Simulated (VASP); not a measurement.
Write the native input for VASP 6.6.1 that does the following.

| Property | Result |
| --- | --- |
| Task | single point |
| Functional | BLYP |
| Potentials or basis | VASP PAW PBE potentials, release 64 (Hg) |
| Cutoff | 520 eV |
| k mesh | 10 × 10 × 6 |
| Occupations | fermi-dirac, width 0.1 eV |
| Spin | no spin polarisation |
| Dipole correction | no |
| Further INCAR settings | ALGO = Normal; EDIFF = 1e-06; NBANDS = 19 |

The structure of Hg lies in POSCAR:

```
Hg
1.0
    6.0938689268      0.0000000000      0.0000000000
   -3.0469344634      5.2774452979      0.0000000000
    0.0000000000      0.0000000000      9.3656859700
Hg
2
Direct
    0.3333333333      0.6666666667      0.2500000000
    0.6666666667      0.3333333333      0.7500000000
```

One way to write it, as run:

INCAR

```
AGGAC = 1.0
AGGAX = 1.0
ALDAC = 0.0
ALDAX = 1.0
ALGO = Normal
EDIFF = 1E-6
ENCUT = 520
GGA = B5
ISIF = 2
ISMEAR = -1
LASPH = T
LCHARG = F
LREAL = F
LWAVE = F
NBANDS = 19
NELM = 100
PREC = Accurate
SIGMA = 0.1
```

KPOINTS

```
k-points
0
Gamma
  10 10 6
```

Potentials or basis: VASP PAW PBE potentials, release 64 (Hg).

Command:

```console
$ cat potpaw_PBE.64/Hg/POTCAR > POTCAR
$ mpirun -np 1 vasp_std > vasp.out
```

Results of the run:

```json
{"Pressure": "0.0 GPa", "Band gap on the k mesh": "4.78 eV (least direct gap 4.82 eV)"}
```

Caveat: the nearest neighbours stand farther apart than a usual bond; the PAW data sets were made with another functional, which shifts forces and pressure a little; spin-orbit coupling is left out, which moves the levels of the heavy elements.

Run time: 4.8 min on 1 thread of Intel(R) Xeon(R) Platinum 8488C (Sapphire Rapids), with other jobs on the host, peak memory 0.57 GiB.
